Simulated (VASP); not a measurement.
# InAs (sol) (Imm2) in VASP: notebook

Runs on InAs (sol). Level: PBEsol. Tasks: single point.

Program: VASP 6.6.1. These are calculated values, not measurements. Logs are shortened: lines on timing, memory, paths and dates and some standing lists are left out, and cuts for length are marked.

### 1 The cell of the first run

The structure is orthorhombic, space group Imm2 (No. 44). Conventional cell: a = 4.261 Å, b = 4.315 Å, c = 6.103 Å, α = 90.00°, β = 90.00°, γ = 90.00°. In (site symmetry mm2) has 4 As at 2.63 Å within 3.5 Å. As (site symmetry mm2) has 4 In at 2.63 Å within 3.5 Å.

### 2 Single point, PBEsol (strained cell)

Contents of INCAR:

```
SYSTEM = InAs
PREC     = Accurate       ! precision mode
ENCUT    = 500            ! plane-wave cutoff, eV
EDIFF    = 1E-6           ! SCF threshold, eV
ISMEAR   = 0              ! smearing method
SIGMA    = 0.1            ! smearing width, eV
LREAL    = .FALSE.        ! projectors in reciprocal space
LASPH    = .TRUE.         ! aspherical terms in the spheres
NELM     = 120            ! most SCF steps
ALGO     = Normal         ! electronic algorithm
ISIF     = 2              ! what is computed and relaxed
LWAVE    = .FALSE.        ! write WAVECAR
LCHARG   = .FALSE.        ! write CHGCAR
GGA      = PS             ! functional
NBANDS   = 16             ! bands
GGA_COMPAT= .FALSE.
```

Contents of KPOINTS:

```
Automatic mesh
0
G
  10 10 10
  0 0 0
```

Contents of POSCAR:

```
InAs
1.0
   -0.0190230494      3.0322740821      3.0512971315
    3.0322740821     -0.0190230494      3.0512971315
    3.0132510326      3.0132510326      0.0000000000
In As
1 1
Direct
   -0.0010772768     -0.0010772768      0.0010772768
    0.2510772768      0.2510772768      0.2489227232
```

Potentials or basis: VASP PAW PBE potentials, release 64 (In_d, As).

On the command line:

```console
> cat potpaw_PBE.64/In_d/POTCAR potpaw_PBE.64/As/POTCAR > POTCAR
> mpirun -np 1 vasp_std > vasp.out
```

OUTCAR:

```text
SYSTEM = InAs
   PREC = Accurate
   ENCUT = 500
   EDIFF = 1E-6
   ISMEAR = 0
   LREAL = .FALSE.
   LASPH = .TRUE.
   NELM = 120
   ISIF = 2
   GGA = PS

 ion  position               nearest neighbor table
   1  0.999  0.999  0.001-   2 2.63   2 2.63   2 2.63   2 2.63
   2  0.251  0.251  0.249-   1 2.63   1 2.63   1 2.63   1 2.63

  LATTYP: Found a body centered orthorhombic cell.
 ALAT       =     4.2613804771
 B/A-ratio  =     1.0126262626
 C/A-ratio  =     1.4320697942

  Lattice vectors:

 A1 = (   0.0190230494,  -3.0322740821,  -3.0512971315)
 A2 = (  -0.0190230495,   3.0322740820,  -3.0512971315)
 A3 = (   3.0322740821,  -0.0190230494,   3.0512971315)

Analysis of symmetry for initial positions (statically):
=====================================================================
 Subroutine PRICEL returns:
 Original cell was already a primitive cell.

 Routine SETGRP: Setting up the symmetry group for a
 body centered orthorhombic supercell.

 Subroutine GETGRP returns: Found  4 space group operations
 (whereof  4 operations were pure point group operations)
 out of a pool of  8 trial point group operations.

The static configuration has the point symmetry C_2v.

Analysis of symmetry for dynamics (positions and initial velocities):
=====================================================================
 Subroutine PRICEL returns:
 Original cell was already a primitive cell.

 Routine SETGRP: Setting up the symmetry group for a
 body centered orthorhombic supercell.

 Subroutine GETGRP returns: Found  4 space group operations
 (whereof  4 operations were pure point group operations)
 out of a pool of  8 trial point group operations.

The dynamic configuration has the point symmetry C_2v.

 Subroutine INISYM returns: Found  4 space group operations
 (whereof  4 operations are pure point group operations),
 and found     1 'primitive' translations

----------------------------------------------------------------------------------------

                                     Primitive cell

  volume of cell :      56.1092

  direct lattice vectors                    reciprocal lattice vectors
    -0.019023049  3.032274082  3.051297132    -0.163864736  0.163864736  0.163864736
     3.032274082 -0.019023049  3.051297132     0.163864736 -0.163864736  0.163864736
     3.013251033  3.013251033  0.000000000     0.165933736  0.165933736 -0.163864736

  length of vectors
[... 76 lines left out ...]
   ISPIN  =      1    spin polarized calculation?
   LNONCOLLINEAR =      F non collinear calculations
   LSORBIT =      F    spin-orbit coupling
   LASPH  =      T    aspherical Exc in radial PAW
   ENCUT  =  500.0 eV  36.75 Ry    6.06 a.u.   7.84  7.84  7.77*2*pi/ulx,y,z
   NELM   =    120;   NELMIN=  2; NELMDL= -5     # of ELM steps
   EDIFF  = 0.1E-05   stopping-criterion for ELM
   LREAL  =      F    real-space projection
   EDIFFG = 0.1E-04   stopping-criterion for IOM
   NSW    =      0    number of steps for IOM
   IBRION =     -1    ionic relax: 0-MD 1-quasi-New 2-CG
   NFREE  =      0    steps in history (QN), initial steepest desc. (CG)
   ISIF   =      2    stress and relaxation
   ISYM   =      2    0-nonsym 1-usesym 2-fastsym
   POTIM  = 0.5000    time-step for ionic-motion
   TEBEG  =    0.0;   TEEND  =   0.0 temperature during run
   PSTRESS=    0.0 pullay stress
   NELECT =      18.0000    total number of electrons
   NUPDOWN=      -1.0000    fix difference up-down
   EMIN   =  10.00;   EMAX   =-10.00  energy-range for DOS
   EFERMI =   0.00;   METHOD = LEGACY
   ISMEAR =     0;   SIGMA  =   0.10  broadening in eV -4-tet -1-fermi 0-gaus
   EFERMI_NEDOS =   21; number of points for ismear=-14 and -15
   IALGO  =     38    algorithm
   IMIX   =      4    mixing-type and parameters
     AMIX     =   0.40;   BMIX     =  1.00
     AMIX_MAG =   1.60;   BMIX_MAG =  1.00
  volume/ion in A,a.u.               =      28.05       189.32
  Fermi-wavevector in a.u.,A,eV,Ry     =   1.120695  2.117807 17.088346  1.255958
  Thomas-Fermi vector in A             =   2.257344
   LORBIT       =      0    0 simple, 1 ext, 2 COOP (PROOUT), +10 PAW based schemes
   GGA     = PS    functional components
   LHFCALC =     F    Hartree Fock is set to
   AEXX    =    0.0000 exact exchange contribution
   IVDW    =     0    specifies the selected vdW correction
   LEPSILON=     F    determine dielectric tensor
   LRPA    =     F    only Hartree local field effects (RPA)
 non-spin polarized calculation
 Gauss-broadening in eV      SIGMA  =   0.10
  energy-cutoff  :      500.00
  volume of cell :       56.11
 maximum number of plane-waves:      1440
   NGX = 15   NGY = 15   NGZ = 15

 number of electron      17.9999993 magnetization

 Free energy of the ion-electron system (eV)
  ---------------------------------------------------
  ext. energy  EPLUGINS =         0.00000000
  ---------------------------------------------------
  free energy    TOTEN  =        -8.48833687 eV

  energy without entropy =       -8.48813909  energy(sigma->0) =       -8.48823798

 E-fermi :   4.2768     XC(G=0):  -9.2197

 val. band max:        4.2765042128   @ k =   0.0000   0.0000   0.0000
 cond. band min:       5.0145885368   @ k =   0.0000   0.0000   0.5000
 fundamental gap:      0.7380843239
 Fermi energy:         4.2768450140

 k-point     1 :       0.0000    0.0000    0.0000
  band No.  band energies     occupation
      1     -10.0804      2.00000
      2     -10.0783      2.00000
      3     -10.0780      2.00000
      4      -9.9574      2.00000
      5      -9.9568      2.00000
      6      -7.5710      2.00000
[... 433 lines left out ...]
      3     -10.0196      2.00000
      4      -9.9817      2.00000
      5      -9.9413      2.00000
      6      -6.1521      2.00000
[... 8 lines left out ...]
     15      15.2745      0.00000
     16      16.0704      0.00000

 [... further k-points ...]
[... 5 lines left out ...]
  --------------------------------------------------------------------------------------
  -------------------------------------------------------------------------------------
  Total        0.1532574      0.1532574      0.0777486      0.1550800      0.0000000      0.0000000
  in kB        4.3762044      4.3762044      2.2200811      4.4282480      0.0000000      0.0000000
  external PRESSURE =       3.6574966 kB  Pullay stress =       0.0000000 kB

 VOLUME and BASIS-vectors are now :
 -----------------------------------------------------------------------------
  energy-cutoff  :      500.00
  volume of cell :       56.11
      direct lattice vectors                 reciprocal lattice vectors
    -0.019023049  3.032274082  3.051297132    -0.163864736  0.163864736  0.163864736
     3.032274082 -0.019023049  3.051297132     0.163864736 -0.163864736  0.163864736
     3.013251033  3.013251033  0.000000000     0.165933736  0.165933736 -0.163864736

 POSITION                                       TOTAL-FORCE (eV/Angst)
 -----------------------------------------------------------------------------------
      3.01325      3.01325      6.09602        -0.000000     -0.000000     -0.000535
      1.50663      1.50663      1.53222         0.000000      0.000000      0.000535
 -----------------------------------------------------------------------------------
    total drift:                               -0.000000     -0.000000     -0.000305

  FREE ENERGIE OF THE ION-ELECTRON SYSTEM (eV)
  ---------------------------------------------------
  free  energy   TOTEN  =        -8.4883368658 eV

  energy  without entropy=       -8.4881390920  energy(sigma->0) =       -8.48823798
```

Run time: 3.3 min. Hardware: 1 thread of Intel Xeon 8259CL, shared host; peak memory 0.29 GiB.

What came out:

```yaml
Free_energy: -8.4883 eV
Pressure: 0.4 GPa
```

Stress tensor (GPa, compression positive):
```
0.44 0.44 0.00
0.44 0.44 0.00
0.00 0.00 0.22
```

Caveat: the cell differs from its parent crystal (strained cell); the PAW data sets were made with another functional, which shifts forces and pressure a little; spin-orbit coupling is left out, which moves the levels of the heavy elements.

[end of part 1 of 2]
